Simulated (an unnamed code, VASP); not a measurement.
BaZrO3: VASP beside the unnamed code

The input INCAR:

```
SYSTEM = BaZrO3
ALGO = Normal ; EDIFF = 1E-6
ENCUT = 520 ; GGA = PE
ISIF = 2 ; ISMEAR = -1
LASPH = .TRUE. ; LCHARG = .FALSE.
LREAL = .FALSE. ; LWAVE = .FALSE.
NBANDS = 28 ; NELM = 60
PREC = Accurate ; SIGMA = 0.02
```

KPOINTS

```
k-points
0
G
  6 6 6
  0 0 0
```

POSCAR

```
BaZrO3
1.0
    4.1633013651      0.0000000000      0.0000000000
    0.0000000000      4.1633013651      0.0000000000
    0.0000000000      0.0000000000      4.1633013651
Ba Zr O
1 1 3
Direct
    0.0000000000      0.0000000000      0.0000000000
    0.5000000000      0.5000000000      0.5000000000
    0.5000000000      0.5000000000      0.0000000000
    0.5000000000      0.0000000000      0.5000000000
    0.0000000000      0.5000000000      0.5000000000
```

Input for the unnamed code:

```yaml
crystal:
  lattice:
    - [4.1633013651, 0.0, 0.0]
    - [0.0, 4.1633013651, 0.0]
    - [0.0, 0.0, 4.1633013651]
  atoms:
    - { symbol: Ba, position: [0.0, 0.0, 0.0] }
    - { symbol: Zr, position: [0.5, 0.5, 0.5] }
    - { symbol: O, position: [0.5, 0.5, 0.0] }
    - { symbol: O, position: [0.5, 0.0, 0.5] }
    - { symbol: O, position: [0.0, 0.5, 0.5] }
kpoints:
  mp_grid: { grid: [6, 6, 6] }
  band_path:
    path: [[0.0, 0.0, 0.0], [0.0, 0.5, 0.0], [0.5, 0.5, 0.0], [0.5, 0.5, 0.5]]
    npoints: 1
hamiltonian:
  xc: pbe
scf:
  occupations: { method: fermi_dirac, width: 0.02 }
  n_extra_bands: 5
output:
  forces: true
  stress: true
  eigenvalues: true
  write_density: true
  write_potential: true
  elf: true
  volumetric_format: npy
```

Change from the starting cell: hydrostatic strain -1.0%.

Alike in both runs: task single point; functional PBE; k mesh 6 × 6 × 6; occupations fermi-dirac, width 0.02 eV; no spin polarisation.

|  | VASP | unnamed code |
| --- | --- | --- |
| version | VASP 6.6.1 | unnamed code |
| potentials or method | VASP PAW PBE potentials, release 64 (Ba_sv, Zr_sv, O) | plane waves, PAW |
| plane-wave cutoff (eV) | 520 | 420 |
| valence electrons in the cell | 40 | 40 |

```tsv
	VASP	unnamed code	unnamed code less VASP
gap on the k mesh at the Fermi level (eV)	3.23	3.29	+0.054
pressure (GPa)	8.7	7.6	-1.14
```

Neither program's run includes spin-orbit coupling.

Run times:

- unnamed code: 1.3 s of wall time on 2 threads of an AMD EPYC 7R13 (Zen 3), started by `dft run input.yaml --threads 2 --pin off --max-ram 20275MiB --backend cpu --events-out ev --progress --plain --runs-dir out`.

Each time is that of a single run on a host shared with other jobs, which can slow it. A time includes anything else that the run computed. The unnamed code was a development build.
